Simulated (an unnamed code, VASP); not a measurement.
Two plane-wave programs on AuI3

```
Au I
1.0
     5.61603    0.00000    0.00000
     0.00000    5.61603    0.00000
     0.00000    0.00000    5.61603
Au I
1 3
Direct
  0.00000 0.00000 0.00000
  0.50000 0.00000 0.00000
  0.00000 0.00000 0.50000
  0.00000 0.50000 0.00000
```

Alike in both runs: task single point; functional PBE; k mesh 6 × 6 × 6; occupations gaussian, width 0.05 eV; no spin polarisation.

|  | VASP | unnamed code |
| --- | --- | --- |
| version | VASP 6.6.1 | unnamed code |
| potentials or method | VASP PAW PBE potentials, release 64 (Au, I) | scalar-relativistic, plane waves, PAW |
| plane-wave cutoff (eV) | 520 | 420 |
| valence electrons in the cell | 32 | 70 |

|  | VASP | unnamed code | unnamed code less VASP |
| --- | --- | --- | --- |
| gap on the k mesh at the Fermi level (eV) | none | none | - |
| pressure (GPa) | 1.1 | 1.2 | +0.09 |

A gap of «none» marks a metal or a gap that the smearing closes. With one functional, cell and mesh, what is left measures potentials, basis and numerics. VASP's potentials hold 32 valence electrons a cell and the unnamed code's 70, so a difference there can come from the potentials and not from the codes.

Spin-orbit coupling is off throughout.

Run times:

|  | VASP | unnamed code |
| --- | --- | --- |
| wall time | not given | 3 s |
| run on | 1 core | 2 threads |
| processor | Intel Xeon 6975P-C (Granite Rapids) | Arm Neoverse V2 |
| launch command | `mpirun -np 1 vasp_std > vasp.out` | `dft run input.yaml --threads 2 --pin off --max-ram 2662MiB --backend cpu --events-out ev --progress --plain --runs-dir out` |

Each run was timed once on a host shared with other jobs, which can slow it. A run may also have computed things that aren't shown. The unnamed code was a development build. These times show the scale of the cost.
